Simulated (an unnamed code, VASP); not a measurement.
# Two plane-wave programs on PtSe2

```xyz
9
Lattice="5.5457 3.2018 0.0000 -5.5457 3.2018 0.0000 0.0000 0.0000 20.8200" Properties=species:S:1:pos:R:3 pbc="T T T"
Se    0.0000    2.1345    7.4756
Se   -1.8473    5.3674    7.4757
Se   -3.7237    2.1510    7.4757
Se   -3.6806    4.2867   10.1327
Se   -0.0192    4.2625   10.1326
Se   -1.8710    1.1035   10.1329
Pt   -0.0084    0.0159    8.8369
Pt   -1.8570    3.2175    8.7851
Pt    1.8403    3.2175    8.8073
```

Alike in both runs: task single point; functional revPBE; dispersion D3(BJ); k mesh 6 × 6 × 1; occupations gaussian, width 0.04 eV; no spin polarisation.

|  | VASP | unnamed code |
| --- | --- | --- |
| version | VASP 6.6.1 | unnamed code |
| potentials or method | VASP PAW PBE potentials, release 64 (Se, Pt), cutoff 400 eV | scalar-relativistic, plane waves, PAW |
| valence electrons in the cell | 66 | 150 |

The unnamed code gave:

```
gap on the k mesh at the Fermi level (eV) : 1.47
least direct gap on the mesh (eV)         : 1.54
rms of the force components (eV/Å)        : 0.065
```

Task: Which values does VASP return?

Result: gap on the k mesh at the Fermi level (eV): 1.46; least direct gap on the mesh (eV): 1.54; rms of the force components (eV/Å): 0.064.

VASP's potentials were made for PBE, not for revPBE. VASP's potentials hold 66 valence electrons a cell and the unnamed code's 150, so a difference there can come from the potentials and not from the codes.

Neither program's run includes spin-orbit coupling.

Time and hardware:

- unnamed code: 47 s of wall time on 4 threads of an Intel Xeon at 2.7 GHz, started by `dft run input.yaml --threads 4 --pin off --max-ram 12288MiB --backend cpu --events-out ev --progress --plain --runs-dir out`.

Each time is that of a single run on a host shared with other jobs, which can slow it. A time includes anything else that the run computed. The unnamed code was a development build. These times show the scale of the cost.
